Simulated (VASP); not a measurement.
# Rh (Fm-3m) in VASP: relaxation of cell and atoms with PBEsol

Aim: the relaxation of cell and atoms of Rh with PBEsol.

Program: VASP 6.6.1. These are calculated values, not measurements. Logs are shortened: lines on timing, memory, paths and dates and some standing lists are left out, and cuts for length are marked.

**1. The cell of the first run**

Symmetry: Fm-3m, No. 225, cubic system. The conventional cell has a = 3.806 Å, b = 3.806 Å, c = 3.806 Å, α = 90.00°, β = 90.00°, γ = 90.00°. Within 3.5 Å of Rh (site symmetry m-3m) lie 12 Rh at 2.69 Å.

**2. Relaxation of cell and atoms, PBEsol**

File INCAR:

```
SYSTEM = Rh
ALGO     = Normal         ! electronic algorithm
EDIFF    = 1E-7           ! SCF threshold, eV
EDIFFG   = -0.002         ! ionic threshold
ENCUT    = 500            ! plane-wave cutoff, eV
GGA      = PS             ! functional
GGA_COMPAT= .FALSE.      
IBRION   = 2              ! ionic algorithm
ISIF     = 3              ! what is computed and relaxed
ISMEAR   = 0              ! smearing method
LASPH    = .TRUE.         ! aspherical terms in the spheres
LCHARG   = .FALSE.        ! write CHGCAR
LREAL    = .FALSE.        ! projectors in reciprocal space
LWAVE    = .FALSE.        ! write WAVECAR
NELM     = 120            ! most SCF steps
NELMIN   = 4            
NSW      = 100            ! ionic steps
PREC     = Accurate       ! precision mode
SIGMA    = 0.1            ! smearing width, eV
```

File KPOINTS:

```
k-points
0
G
  18 18 18
  0 0 0
```

File POSCAR:

```
Rh
1.0
    0.0000000000      1.9029860900      1.9029860900
    1.9029860900      0.0000000000      1.9029860900
    1.9029860900      1.9029860900      0.0000000000
Rh
1
Direct
    0.0000000000      0.0000000000      0.0000000000
```

Potentials or basis: VASP PAW PBE potentials, release 64 (Rh_pv).

Launch:

```console
$ cat potpaw_PBE.64/Rh_pv/POTCAR > POTCAR
$ mpirun -np 1 vasp_std > vasp.out
```

OUTCAR:

```text
SYSTEM = Rh
   EDIFF = 1E-7
   EDIFFG = -0.002
   ENCUT = 500
   GGA = PS
   IBRION = 2
   ISIF = 3
   ISMEAR = 0
   LASPH = .TRUE.
   LREAL = .FALSE.
   NELM = 120
   NELMIN = 4
   NSW = 100
   PREC = Accurate

 ion  position               nearest neighbor table
   1  0.000  0.000  0.000-

  LATTYP: Found a face centered cubic cell.
 ALAT       =     3.8059721800

  Lattice vectors:

 A1 = (   0.0000000000,   1.9029860900,   1.9029860900)
 A2 = (   1.9029860900,   0.0000000000,   1.9029860900)
 A3 = (   1.9029860900,   1.9029860900,   0.0000000000)

Analysis of symmetry for initial positions (statically):
=====================================================================
 Subroutine PRICEL returns:
 Original cell was already a primitive cell.

 Routine SETGRP: Setting up the symmetry group for a
 face centered cubic supercell.

 Subroutine GETGRP returns: Found 48 space group operations
 (whereof 48 operations were pure point group operations)
 out of a pool of 48 trial point group operations.

The static configuration has the point symmetry O_h .

Analysis of symmetry for dynamics (positions and initial velocities):
=====================================================================
 Subroutine PRICEL returns:
 Original cell was already a primitive cell.

 Routine SETGRP: Setting up the symmetry group for a
 face centered cubic supercell.

 Subroutine GETGRP returns: Found 48 space group operations
 (whereof 48 operations were pure point group operations)
 out of a pool of 48 trial point group operations.

The dynamic configuration has the point symmetry O_h .

 Subroutine INISYM returns: Found 48 space group operations
 (whereof 48 operations are pure point group operations),
 and found     1 'primitive' translations

----------------------------------------------------------------------------------------

                                     Primitive cell

  volume of cell :      13.7828

  direct lattice vectors                    reciprocal lattice vectors
     0.000000000  1.902986090  1.902986090    -0.262744958  0.262744958  0.262744958
     1.902986090  0.000000000  1.902986090     0.262744958 -0.262744958  0.262744958
     1.902986090  1.902986090  0.000000000     0.262744958  0.262744958 -0.262744958

  length of vectors
     2.691228737  2.691228737  2.691228737     0.455087616  0.455087616  0.455087616

  position of ions in fractional coordinates (direct lattice)
     0.000000000  0.000000000  0.000000000

  ion indices of the primitive-cell ions
   primitive index   ion index
                 1           1

----------------------------------------------------------------------------------------

 KPOINTS: k-points

Automatic generation of k-mesh.
 Grid dimensions read from file:
 generate k-points for:   18   18   18

 Generating k-lattice:

  Cartesian coordinates                     Fractional coordinates (reciprocal lattice)
    -0.014596942  0.014596942  0.014596942     0.055555556  0.000000000  0.000000000
     0.014596942 -0.014596942  0.014596942     0.000000000  0.055555556  0.000000000
     0.014596942  0.014596942 -0.014596942     0.000000000  0.000000000  0.055555556

  Length of vectors
     0.025282645  0.025282645  0.025282645

  Shift w.r.t. Gamma in fractional coordinates (k-lattice)
     0.000000000  0.000000000  0.000000000

 Subroutine IBZKPT returns following result:
 ===========================================

 Found    195 irreducible k-points:

 Following reciprocal coordinates:
            Coordinates               Weight
  0.000000  0.000000  0.000000      1.000000
  0.055556  0.000000  0.000000      8.000000
  0.111111  0.000000  0.000000      8.000000
  0.166667  0.000000  0.000000      8.000000
  0.222222  0.000000  0.000000      8.000000
  0.277778  0.000000  0.000000      8.000000
[... 16 lines left out ...]
 -0.277778  0.055556  0.000000     24.000000
 -0.222222  0.055556  0.000000     24.000000
 [... further k-points ...]
   k-points           NKPTS =    195   k-points in BZ     NKDIM =    195   number of bands    NBANDS=     11
   number of dos      NEDOS =    301   number of ions     NIONS =      1
   total plane-waves  NPLWV =   8000
   dimension x,y,z NGX =    20 NGY =   20 NGZ =   20
   dimension x,y,z NGXF=    40 NGYF=   40 NGZF=   40
   ions per type =               1
   NGX,Y,Z   is equivalent  to a cutoff of  12.35, 12.35, 12.35 a.u.
   NGXF,Y,Z  is equivalent  to a cutoff of  24.71, 24.71, 24.71 a.u.
 SYSTEM =  Rh
   PREC   = accura    normal or accurate (medium, high low for compatibility)
   ISTART =      0    job   : 0-new  1-cont  2-samecut
   ICHARG =      2    charge: 1-file 2-atom 10-const
   ISPIN  =      1    spin polarized calculation?
   LNONCOLLINEAR =      F non collinear calculations
   LSORBIT =      F    spin-orbit coupling
   LASPH  =      T    aspherical Exc in radial PAW
   ENCUT  =  500.0 eV  36.75 Ry    6.06 a.u.   4.91  4.91  4.91*2*pi/ulx,y,z
   NELM   =    120;   NELMIN=  4; NELMDL= -5     # of ELM steps
   EDIFF  = 0.1E-06   stopping-criterion for ELM
   LREAL  =      F    real-space projection
   EDIFFG = -.2E-02   stopping-criterion for IOM
   NSW    =    100    number of steps for IOM
   IBRION =      2    ionic relax: 0-MD 1-quasi-New 2-CG
   NFREE  =      1    steps in history (QN), initial steepest desc. (CG)
   ISIF   =      3    stress and relaxation
   ISYM   =      2    0-nonsym 1-usesym 2-fastsym
   POTIM  = 0.5000    time-step for ionic-motion
   TEBEG  =    0.0;   TEEND  =   0.0 temperature during run
   PSTRESS=    0.0 pullay stress
   NELECT =      15.0000    total number of electrons
   NUPDOWN=      -1.0000    fix difference up-down
   EMIN   =  10.00;   EMAX   =-10.00  energy-range for DOS
   EFERMI =   0.00;   METHOD = LEGACY
   ISMEAR =     0;   SIGMA  =   0.10  broadening in eV -4-tet -1-fermi 0-gaus
   EFERMI_NEDOS =   21; number of points for ismear=-14 and -15
   IALGO  =     38    algorithm
   IMIX   =      4    mixing-type and parameters
     AMIX     =   0.40;   BMIX     =  1.00
     AMIX_MAG =   1.60;   BMIX_MAG =  1.00
  volume/ion in A,a.u.               =      13.78        93.01
  Fermi-wavevector in a.u.,A,eV,Ry     =   1.683939  3.182183 38.581359  2.835650
  Thomas-Fermi vector in A             =   2.767050
   LORBIT       =      0    0 simple, 1 ext, 2 COOP (PROOUT), +10 PAW based schemes
   GGA     = PS    functional components
   LHFCALC =     F    Hartree Fock is set to
   AEXX    =    0.0000 exact exchange contribution
   IVDW    =     0    specifies the selected vdW correction
   LEPSILON=     F    determine dielectric tensor
   LRPA    =     F    only Hartree local field effects (RPA)
 conjugate gradient relaxation of ions
 non-spin polarized calculation
 Gauss-broadening in eV      SIGMA  =   0.10
  energy-cutoff  :      500.00
  volume of cell :       13.78
 maximum number of plane-waves:       361
   NGX =  9   NGY =  9   NGZ =  9

--------------------------------------- Ionic step        1  -------------------------------------------

 number of electron      15.0000007 magnetization

 Free energy of the ion-electron system (eV)
  ---------------------------------------------------
  ext. energy  EPLUGINS =         0.00000000
  ---------------------------------------------------
  free energy    TOTEN  =        -8.13605818 eV

  energy without entropy =       -8.12923086  energy(sigma->0) =       -8.13264452

------------------------ aborting loop because EDIFF is reached ----------------------------------------

  FORCE on cell =-STRESS in cart. coord.  units (eV):
  Direction    XX          YY          ZZ          XY          YZ          ZX
  --------------------------------------------------------------------------------------
  -------------------------------------------------------------------------------------
  Total       -0.4983026     -0.4983026     -0.4983026      0.0000000      0.0000000      0.0000000
  in kB      -57.9251107    -57.9251107    -57.9251107      0.0000000      0.0000000      0.0000000
  external PRESSURE =     -57.9251107 kB  Pullay stress =       0.0000000 kB
[... 90 lines left out ...]
  energy  without entropy=       -8.1346695325  energy(sigma->0) =       -8.13796569

--------------------------------------- Ionic step        4  -------------------------------------------

 number of electron      15.0000006 magnetization

 Free energy of the ion-electron system (eV)
  ---------------------------------------------------
  ext. energy  EPLUGINS =         0.00000000
  ---------------------------------------------------
  free energy    TOTEN  =        -8.14126388 eV

  energy without entropy =       -8.13467617  energy(sigma->0) =       -8.13797003

 E-fermi :  12.0999     XC(G=0): -14.3366

 val. band max:       12.0931255727   @ k =   0.5000   0.2222   0.1111
 cond. band min:      12.1027248139   @ k =   0.5000   0.3889   0.0556
 fundamental gap:      0.0095992412
 Fermi energy:        12.0998586382

 k-point     1 :       0.0000    0.0000    0.0000
  band No.  band energies     occupation
      1     -34.2784      2.00000
      2     -34.2784      2.00000
      3     -34.2784      2.00000
      4       3.9027      2.00000
      5       8.9055      2.00000
      6       8.9055      2.00000
      7       8.9055      2.00000
      8      11.0788      2.00000
      9      11.0788      2.00000
     10      28.0120      0.00000
     11      32.3956      0.00000
[... 309 lines left out ...]
 k-point    24 :      -0.2222    0.0556    0.0000
  band No.  band energies     occupation
      1     -34.6576      2.00000
      2     -34.3555      2.00000
      3     -34.3214      2.00000
      4       5.7642      2.00000
      5       8.5450      2.00000
      6       9.3106      2.00000
      7       9.3654      2.00000
      8      10.8711      2.00000
      9      11.5765      2.00000
     10      27.6254      0.00000
     11      29.8150      0.00000

 [... further k-points ...]

------------------------ aborting loop because EDIFF is reached ----------------------------------------

  FORCE on cell =-STRESS in cart. coord.  units (eV):
  Direction    XX          YY          ZZ          XY          YZ          ZX
  --------------------------------------------------------------------------------------
  -------------------------------------------------------------------------------------
  Total        0.0005127      0.0005127      0.0005127      0.0000000      0.0000000      0.0000000
  in kB        0.0608439      0.0608439      0.0608439      0.0000000      0.0000000      0.0000000
  external PRESSURE =       0.0608439 kB  Pullay stress =       0.0000000 kB
[... 16 lines left out ...]
  FREE ENERGIE OF THE ION-ELECTRON SYSTEM (eV)
  ---------------------------------------------------
  free  energy   TOTEN  =        -8.1412638810 eV

  energy  without entropy=       -8.1346761721  energy(sigma->0) =       -8.13797003

 reached required accuracy - stopping structural energy minimisation
```

It took 50 s on 1 thread of Intel Xeon 8481C, shared host; peak memory 0.15 GiB.

Results:

| Quantity | Value |
| --- | --- |
| Free energy | -8.1413 eV |
| Relaxed volume | 13.50 Å³/atom |
| Relaxed cell | a = 2.673 Å, b = 2.673 Å, c = 2.673 Å, α = 60.00°, β = 60.00°, γ = 60.00° |
| Space group after relaxing (to 0.1 Å) | Fm-3m (No. 225) |
| Energy gained by relaxing | 5.2 meV/atom |
| Ionic steps | 4 |
| Pressure after relaxing | 0.0 GPa |
| Band gap on the k mesh | zero (an odd number of electrons rules out a gap without spin polarisation) |

Step by step:
| step | energy change (eV) | largest force (eV/Å) | pressure (GPa) | volume (Å³) |
| --- | --- | --- | --- | --- |
| 1 | 0.0000 | 0.0000 | -5.79 | 13.78 |
| 2 | 0.0307 | 0.0000 | 17.63 | 12.81 |
| 3 | -0.0052 | 0.0000 | -0.11 | 13.51 |
| 4 | -0.0052 | 0.0000 | 0.01 | 13.50 |

Final structure:
```cif
data_structure
_symmetry_space_group_name_H-M 'P 1'
_symmetry_Int_Tables_number 1
_cell_length_a 2.6727
_cell_length_b 2.6727
_cell_length_c 2.6727
_cell_angle_alpha 60.000
_cell_angle_beta 60.000
_cell_angle_gamma 60.000
_cell_volume 13.50
loop_
_atom_site_label
_atom_site_type_symbol
_atom_site_fract_x
_atom_site_fract_y
_atom_site_fract_z
_atom_site_occupancy
Rh1 Rh 0.00000 0.00000 0.00000 1
```

Caveat: the PAW data sets were made with another functional, which shifts forces and pressure a little.
